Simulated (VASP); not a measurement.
# Sr2Li3Mo (P6/mmm) in VASP: a series of runs

Sr2Li3Mo is run at these levels: PBE; tasks: relaxation of cell and atoms, single point.

Program: VASP 6.6.1. These are calculated values, not measurements. Logs are shortened: lines on timing, memory, paths and dates and some standing lists are left out, and cuts for length are marked.

## Step 1: The cell of the first run

The structure is hexagonal, space group P6/mmm (No. 191). Conventional cell: a = 5.814 Å, b = 5.814 Å, c = 5.849 Å, α = 90.00°, β = 90.00°, γ = 120.00°. Within 3.8 Å of Li (site symmetry mmm) lie 4 Li at 2.91 Å and 4 Sr at 3.37 Å. Sr (site symmetry -6m2) has 3 Sr at 3.36 Å and 3 Mo at 3.36 Å and 6 Li at 3.37 Å within 4.4 Å. Mo (site symmetry 6/mmm) has 6 Sr at 3.36 Å and 12 Li at 4.12 Å within 4.4 Å.

The cell was generated, and may not be a known phase.

## Step 2: Relaxation of cell and atoms, PBE, collinear spin

Contents of INCAR:

```
  ALGO = Fast
  EDIFF = 1E-7
  EDIFFG = -0.01
  ENCUT = 600
  GGA = PE
  IBRION = 2
  ISIF = 3
  ISMEAR = 0
  ISPIN = 2
  KPAR = 4
  LASPH = True
  LCHARG = False
  LMAXMIX = 4
  LORBIT = 11
  LREAL = False
  LWAVE = False
  MAGMOM = 0 0 0 0 0 3.16
  NELM = 150
  NSW = 100
  PREC = Accurate
  SIGMA = 0.1
```

Contents of KPOINTS:

```
k-points
0
Gamma
  6 6 6
```

Contents of POSCAR:

```
Sr2Li3Mo
1.0
    5.8138308841      0.0000000000      0.0000000000
   -2.9069154420      5.0349252389      0.0000000000
    0.0000000000      0.0000000000      5.8492919164
Li Sr Mo
3 2 1
Direct
    0.5000000000      0.0000000000      0.5000000000
    0.0000000000      0.5000000000      0.5000000000
    0.5000000000      0.5000000000      0.5000000000
    0.3333333333      0.6666666667      0.0000000000
    0.6666666667      0.3333333333      0.0000000000
    0.0000000000      0.0000000000      0.0000000000
```

Potentials or basis: VASP PAW PBE potentials, release 64 (Li_sv, Sr_sv, Mo_sv).

Launch:

```sh
$ cat potpaw_PBE.64/Li_sv/POTCAR potpaw_PBE.64/Sr_sv/POTCAR potpaw_PBE.64/Mo_sv/POTCAR > POTCAR
$ mpirun -np 4 vasp_std > vasp.out
```

OUTCAR:

```text
EDIFF = 1E-7
   EDIFFG = -0.01
   ENCUT = 600
   GGA = PE
   IBRION = 2
   ISIF = 3
   ISMEAR = 0
   ISPIN = 2
   LASPH = True
   LORBIT = 11
   LREAL = False
   NELM = 150
   NSW = 100
   PREC = Accurate

 ion  position               nearest neighbor table
   1  0.500  0.000  0.500-   4 3.37   5 3.37   4 3.37   5 3.37
   2  0.000  0.500  0.500-   4 3.37   5 3.37   4 3.37   5 3.37
   3  0.500  0.500  0.500-   4 3.37   5 3.37   4 3.37   5 3.37
   4  0.333  0.667  0.000-   5 3.36   6 3.36   5 3.36   6 3.36   6 3.36   5 3.36   1 3.37   1 3.37
                             2 3.37   2 3.37   3 3.37   3 3.37
   5  0.667  0.333  0.000-   4 3.36   6 3.36   4 3.36   6 3.36   6 3.36   4 3.36   1 3.37   1 3.37
                             2 3.37   2 3.37   3 3.37   3 3.37
   6  0.000  0.000  0.000-   4 3.36   5 3.36   4 3.36   5 3.36   5 3.36   4 3.36

  LATTYP: Found a hexagonal cell.
 ALAT       =     5.8138308841
 C/A-ratio  =     1.0060994262

  Lattice vectors:

 A1 = (   5.8138308841,   0.0000000000,   0.0000000000)
 A2 = (  -2.9069154420,   5.0349252389,   0.0000000000)
 A3 = (   0.0000000000,   0.0000000000,   5.8492919164)

Analysis of symmetry for initial positions (statically):
=====================================================================
 Subroutine PRICEL returns:
 Original cell was already a primitive cell.

 Routine SETGRP: Setting up the symmetry group for a
 hexagonal supercell.

 Subroutine GETGRP returns: Found 24 space group operations
 (whereof 24 operations were pure point group operations)
 out of a pool of 24 trial point group operations.

The static configuration has the point symmetry D_6h.

Analysis of symmetry for dynamics (positions and initial velocities):
=====================================================================
 Subroutine PRICEL returns:
 Original cell was already a primitive cell.

 Routine SETGRP: Setting up the symmetry group for a
 hexagonal supercell.

 Subroutine GETGRP returns: Found 24 space group operations
 (whereof 24 operations were pure point group operations)
 out of a pool of 24 trial point group operations.

The dynamic configuration has the point symmetry D_6h.

Analysis of structural, dynamic, and magnetic symmetry:
=====================================================================
 Subroutine PRICEL returns:
 Original cell was already a primitive cell.

 Routine SETGRP: Setting up the symmetry group for a
 hexagonal supercell.

 Subroutine GETGRP returns: Found 24 space group operations
 (whereof 24 operations were pure point group operations)
 out of a pool of 24 trial point group operations.

The overall configuration has the point symmetry D_6h.

 Subroutine INISYM returns: Found 24 space group operations
 (whereof 24 operations are pure point group operations),
 and found     1 'primitive' translations

----------------------------------------------------------------------------------------

                                     Primitive cell

  volume of cell :     171.2217

  direct lattice vectors                    reciprocal lattice vectors
     5.813830884  0.000000000  0.000000000     0.172003627  0.099306340  0.000000000
    -2.906915442  5.034925239  0.000000000     0.000000000  0.198612681  0.000000000
     0.000000000  0.000000000  5.849291916     0.000000000  0.000000000  0.170960864

  length of vectors
     5.813830884  5.813830884  5.849291916     0.198612681  0.198612681  0.170960864

  position of ions in fractional coordinates (direct lattice)
     0.500000000  0.000000000  0.500000000
     0.000000000  0.500000000  0.500000000
     0.500000000  0.500000000  0.500000000
     0.333333333  0.666666667  0.000000000
     0.666666667  0.333333333  0.000000000
     0.000000000  0.000000000  0.000000000

  ion indices of the primitive-cell ions
   primitive index   ion index
                 1           1
                 2           2
                 3           3
                 4           4
                 5           5
[... 79 lines left out ...]
   ISIF   =      3    stress and relaxation
   ISYM   =      2    0-nonsym 1-usesym 2-fastsym
   POTIM  = 0.5000    time-step for ionic-motion
   TEBEG  =    0.0;   TEEND  =   0.0 temperature during run
   PSTRESS=    0.0 pullay stress
   NELECT =      43.0000    total number of electrons
   NUPDOWN=      -1.0000    fix difference up-down
   EMIN   =  10.00;   EMAX   =-10.00  energy-range for DOS
   EFERMI =   0.00;   METHOD = LEGACY
   ISMEAR =     0;   SIGMA  =   0.10  broadening in eV -4-tet -1-fermi 0-gaus
   EFERMI_NEDOS =   21; number of points for ismear=-14 and -15
   IALGO  =     68    algorithm
   IMIX   =      4    mixing-type and parameters
     AMIX     =   0.40;   BMIX     =  1.00
     AMIX_MAG =   1.60;   BMIX_MAG =  1.00
  volume/ion in A,a.u.               =      28.54       192.58
  Fermi-wavevector in a.u.,A,eV,Ry     =   1.032868  1.951837 14.514912  1.066816
  Thomas-Fermi vector in A             =   2.167087
   LORBIT       =     11    0 simple, 1 ext, 2 COOP (PROOUT), +10 PAW based schemes
   GGA     = PE    functional components
   LHFCALC =     F    Hartree Fock is set to
   AEXX    =    0.0000 exact exchange contribution
   IVDW    =     0    specifies the selected vdW correction
   LEPSILON=     F    determine dielectric tensor
   LRPA    =     F    only Hartree local field effects (RPA)
 conjugate gradient relaxation of ions
 spin polarized calculation
 RMM-DIIS sequential band-by-band and
 Gauss-broadening in eV      SIGMA  =   0.10
  energy-cutoff  :      600.00
  volume of cell :      171.22
 maximum number of plane-waves:      5748
 NGX is ok and might be reduce to    48

--------------------------------------- Ionic step        1  -------------------------------------------

 number of electron      42.9999986 magnetization       2.9047254

 Free energy of the ion-electron system (eV)
  ---------------------------------------------------
  ext. energy  EPLUGINS =         0.00000000
  ---------------------------------------------------
  free energy    TOTEN  =       -14.66380559 eV

  energy without entropy =      -14.63159367  energy(sigma->0) =      -14.64769963

------------------------ aborting loop because EDIFF is reached ----------------------------------------

  FORCE on cell =-STRESS in cart. coord.  units (eV):
  Direction    XX          YY          ZZ          XY          YZ          ZX
  --------------------------------------------------------------------------------------
  -------------------------------------------------------------------------------------
  Total        2.3667880      2.3667880      1.5065527      0.0000000      0.0000000      0.0000000
  in kB       22.1468118     22.1468118     14.0973080      0.0000000      0.0000000      0.0000000
  external PRESSURE =      19.4636439 kB  Pullay stress =       0.0000000 kB
[... 27 lines left out ...]
--------------------------------------- Ionic step        2  -------------------------------------------

 number of electron      43.0000016 magnetization       3.1344140

------------------------ aborting loop EDIFF was not reached (unconverged)  ----------------------------

  FORCE on cell =-STRESS in cart. coord.  units (eV):
  Direction    XX          YY          ZZ          XY          YZ          ZX
  --------------------------------------------------------------------------------------
  -------------------------------------------------------------------------------------
  Total        1.5197258      1.5197258      1.0056990      0.0000000     -0.0000000      0.0000000
  in kB       13.5305047     13.5305047      8.9539931      0.0000000     -0.0000000      0.0000000
  external PRESSURE =      12.0050008 kB  Pullay stress =       0.0000000 kB
[... 27 lines left out ...]
--------------------------------------- Ionic step        3  -------------------------------------------

 number of electron      42.9999995 magnetization       3.6107138

------------------------ aborting loop EDIFF was not reached (unconverged)  ----------------------------

  FORCE on cell =-STRESS in cart. coord.  units (eV):
  Direction    XX          YY          ZZ          XY          YZ          ZX
  --------------------------------------------------------------------------------------
  -------------------------------------------------------------------------------------
  Total        0.1193836      0.1193836      0.2537779      0.0000000      0.0000000     -0.0000000
  in kB        0.9726090      0.9726090      2.0675087      0.0000000      0.0000000     -0.0000000
  external PRESSURE =       1.3375756 kB  Pullay stress =       0.0000000 kB
[... 147 lines left out ...]
--------------------------------------- Ionic step        7  -------------------------------------------

 number of electron      42.9999988 magnetization       3.6497543

 Free energy of the ion-electron system (eV)
  ---------------------------------------------------
  ext. energy  EPLUGINS =         0.00000000
  ---------------------------------------------------
  free energy    TOTEN  =       -14.82063828 eV

  energy without entropy =      -14.79297219  energy(sigma->0) =      -14.80680524

 E-fermi :   1.5847     XC(G=0):  -7.5828

 val. band max:        1.5819746680   @ k =   0.5000   0.0000   0.1667
 cond. band min:       1.5971211464   @ k =   0.3333   0.1667   0.1667
 fundamental gap:      0.0151464784
 Fermi energy:         1.5847024171

 spin component 1

 k-point     1 :       0.0000    0.0000    0.0000
  band No.  band energies     occupation
      1     -59.9981      1.00000
      2     -45.3105      1.00000
      3     -45.3021      1.00000
      4     -45.3021      1.00000
      5     -34.3939      1.00000
      6     -34.3195      1.00000
[... 709 lines left out ...]
     26       2.6246      0.00000
     27       2.7976      0.00000

 [... further k-points ...]

 spin component 2

 k-point     1 :       0.0000    0.0000    0.0000
  band No.  band energies     occupation
      1     -58.0032      1.00000
      2     -45.3310      1.00000
      3     -45.3226      1.00000
      4     -45.3226      1.00000
      5     -34.4107      1.00000
      6     -34.3348      1.00000
[... 744 lines left out ...]
  FREE ENERGIE OF THE ION-ELECTRON SYSTEM (eV)
  ---------------------------------------------------
  free  energy   TOTEN  =       -14.8206382840 eV

  energy  without entropy=      -14.7929721914  energy(sigma->0) =      -14.80680524

 reached required accuracy - stopping structural energy minimisation

 total charge

# of ion       s       p       d       tot
------------------------------------------
    1        2.032   0.033   0.000   2.066
    2        2.032   0.033   0.000   2.066
    3        2.032   0.033   0.000   2.066
    4        2.069   5.720   0.212   8.000
    5        2.069   5.720   0.212   8.000
    6        2.320   5.987   3.810  12.116
--------------------------------------------------
tot         12.555  17.526   4.233  34.313

 magnetization (x)

# of ion       s       p       d       tot
------------------------------------------
    1       -0.005  -0.002   0.000  -0.007
    2       -0.005  -0.002   0.000  -0.007
    3       -0.005  -0.002   0.000  -0.007
    4       -0.010   0.005  -0.019  -0.024
    5       -0.010   0.005  -0.019  -0.024
    6        0.075   0.026   3.044   3.144
--------------------------------------------------
tot          0.042   0.028   3.007   3.077
```

Wall time 44 min (4 MPI ranks of Intel Xeon 6975P-C (Granite Rapids), shared host); peak memory 0.63 GiB.

What came out:

| Property | Result |
| --- | --- |
| Free energy | -14.8206 eV |
| Relaxed volume | 33.09 Å³/atom |
| Relaxed cell | a = 6.138 Å, b = 6.138 Å, c = 6.086 Å, α = 90.00°, β = 90.00°, γ = 120.00° |
| Space group after relaxing (to 0.1 Å) | P6/mmm (No. 191) |
| Energy gained by relaxing | 26.1 meV/atom |
| Ionic steps | 7 |
| Pressure after relaxing | 0.0 GPa |
| Net moment | 3.65 μB per cell |
| Site moments | Li -0.01; Sr -0.02; Mo +3.14 μB |
| Valence electrons inside the program's atomic spheres | Li 2.07; Sr 8.00; Mo 12.12 |

Step by step:
| step | energy change (eV) | largest force (eV/Å) | pressure (GPa) | volume (Å³) |
| --- | --- | --- | --- | --- |
| 1 | 0.0000 | 0.0000 | 1.95 | 171.22 |
| 2 | -0.0847 | 0.0000 | 1.20 | 179.95 |
| 3 | -0.1484 | 0.0000 | 0.13 | 196.66 |
| 4 | -0.1565 | 0.0000 | 0.01 | 198.77 |
| 5 | -0.1564 | 0.0000 | 0.05 | 198.19 |
| 6 | -0.1567 | 0.0000 | 0.04 | 198.36 |
| 7 | -0.1568 | 0.0000 | 0.04 | 198.56 |

Final structure:
```
Li Sr Mo
1.0
     6.13786    0.00000    0.00000
    -3.06893    5.31554    0.00000
     0.00000    0.00000    6.08593
Li Sr Mo
3 2 1
Direct
  0.50000 0.00000 0.50000
  0.00000 0.50000 0.50000
  0.50000 0.50000 0.50000
  0.33333 0.66667 0.00000
  0.66667 0.33333 0.00000
  0.00000 0.00000 0.00000
```

Caveat: the cutoff is under 1.25 times the usual one of these potentials, so pressure, stress and relaxed cells hold a basis-set (Pulay) error; the volume moved by over 15 % at a fixed basis, so the end points are rough.

(Continued in part 2 of 2.)
